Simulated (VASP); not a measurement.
**Cr: relaxation of cell and atoms with r2SCAN**

Cr:

```
Cr
1.0
    -1.46870    1.46870    1.46870
     1.46870   -1.46870    1.46870
     1.46870    1.46870   -1.46870
Cr
1
Direct
  0.00000 0.00000 0.00000
```

| Item | Value |
| --- | --- |
| Program | VASP 6.6.1 |
| Task | relaxation of cell and atoms |
| Functional | r2SCAN |
| Potentials or basis | VASP PAW PBE potentials, release 64 (Cr_pv) |
| Cutoff | 600 eV |
| k mesh | 10 × 10 × 10 |
| Occupations | gaussian, width 0.1 eV |
| Spin | no spin polarisation |
| Dipole correction | no |
| Further INCAR settings | ALGO = Normal; EDIFF = 1e-06; IBRION = 2; EDIFFG = -0.05; NSW = 80; ISIF = 3 |

- Relaxed volume: 11.38 Å³/atom
- Relaxed cell: a = 2.455 Å, b = 2.455 Å, c = 2.455 Å, α = 109.47°, β = 109.47°, γ = 109.47°
- Space group after relaxing (to 0.05 Å): Im-3m (No. 229)
- Energy gained by relaxing: 107.7 meV/atom
- Ionic steps: 4
- Pressure after relaxing: -0.3 GPa
- Band gap on the k mesh: zero (band 6 reaches 13.64 eV, above the bottom of band 7 at 10.12 eV)

The path:
| step | energy change (eV) | largest force (eV/Å) | pressure (GPa) | volume (Å³) |
| --- | --- | --- | --- | --- |
| 1 | 0.0000 | 0.0000 | -24.08 | 12.67 |
| 2 | 0.2587 | 0.0000 | 72.75 | 9.49 |
| 3 | -0.1074 | 0.0000 | -1.58 | 11.44 |
| 4 | -0.1077 | 0.0000 | -0.31 | 11.38 |

Final structure:
```xyz
1
Lattice="-1.4172 1.4172 1.4172 1.4172 -1.4172 1.4172 1.4172 1.4172 -1.4172" Properties=species:S:1:pos:R:3 pbc="T T T"
Cr    2.8343    0.0000    0.0000
```

Levels at points of the mesh, in eV from the Fermi level:
| k point | band 3 | band 4 | band 5 | band 6 | band 7 | band 8 | band 9 | band 10 |
| --- | --- | --- | --- | --- | --- | --- | --- | --- |
| (0.00, 0.00, 0.00) | -44.38 | -8.50 | -1.03 | -1.03 | -1.03 | 1.37 | 1.37 | 3.12 |
| (0.50, 0.00, 0.00) | -44.39 | -4.78 | -2.69 | 0.95 | 1.29 | 1.73 | 2.90 | 3.05 |
| (0.50, 0.50, 0.50) | -45.07 | -4.54 | -4.54 | 2.49 | 2.49 | 2.49 | 3.05 | 11.09 |

It took 110 s on 1 thread of Intel Xeon 6975P-C (shared host), peak memory 0.14 GiB.

Caveat: the PAW data sets were made with another functional, which shifts forces and pressure a little; the run has no spin polarisation. Spin polarisation is off, so any magnetic state and its effect on volume and gap are missing.
